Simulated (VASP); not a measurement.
A run of VASP 6.6.1 is set up as follows.

The input INCAR:

```
PREC     = Accurate       # precision mode
ENCUT    = 520            # plane-wave cutoff, eV
EDIFF    = 1E-6           # SCF threshold, eV
ISMEAR   = 0              # smearing method
SIGMA    = 0.15           # smearing width, eV
LREAL    = F              # projectors in reciprocal space
LASPH    = T              # aspherical terms in the spheres
NELM     = 100            # most SCF steps
ALGO     = Fast           # electronic algorithm
ISIF     = 2              # what is computed and relaxed
LWAVE    = F              # write WAVECAR
LCHARG   = T              # write CHGCAR
GGA      = PS             # functional
LELF     = T              # ELF
LVHAR    = T            
NBANDS   = 55             # bands
```

KPOINTS

```
regular mesh
0
Gamma
  6 6 12
```

File POSCAR:

```
Zr3Si2
1.0
    7.0655778271      0.0000000000      0.0000000000
    0.0000000000      7.0655778271      0.0000000000
    0.0000000000      0.0000000000      3.6444907296
Zr Si
6 4
Direct
    0.1744786434      0.6744786434      0.5000000000
    0.8255213566      0.3255213566      0.5000000000
    0.3255213566      0.1744786434      0.5000000000
    0.6744786434      0.8255213566      0.5000000000
    0.0000000000      0.0000000000      0.0164632055
    0.5000000000      0.5000000000     -0.0164632055
    0.6223900186      0.1223900186      0.0000000000
    0.3776099814      0.8776099814      0.0000000000
    0.8776099814      0.6223900186      0.0000000000
    0.1223900186      0.3776099814      0.0000000000
```

Potentials or basis: VASP PAW PBE potentials, release 64 (Zr_sv, Si).

Command:

```console
$ cat potpaw_PBE.64/Zr_sv/POTCAR potpaw_PBE.64/Si/POTCAR > POTCAR
$ mpirun -np 1 vasp_std > vasp.out
```

Estimate the pressure.

0.2 GPa.

Predict the largest force.

0.337 eV/Å.

Predict the band gap on the k mesh.

zero (bands 44 and 45 overlap by 1.24 eV).

Forces on the atoms (eV/Å):
```
Zr  -0.005 -0.005  0.000
Zr   0.005  0.005  0.000
Zr   0.005 -0.005  0.000
Zr  -0.005  0.005  0.000
Zr   0.000  0.000 -0.337
Zr   0.000  0.000  0.337
Si  -0.003 -0.003  0.000
Si   0.003  0.003  0.000
Si   0.003 -0.003  0.000
Si  -0.003  0.003  0.000
```

Caveat: the cell differs from its parent crystal (atoms displaced along a vibrational mode); the PAW data sets were made with another functional, which shifts forces and pressure a little.

Time and hardware: the PBEsol single point behind this (10 atoms in its input) took 26 min (wall time) on one MPI rank of Intel Xeon Platinum 8559C (Emerald Rapids). The host was shared with other jobs, which can slow a run.
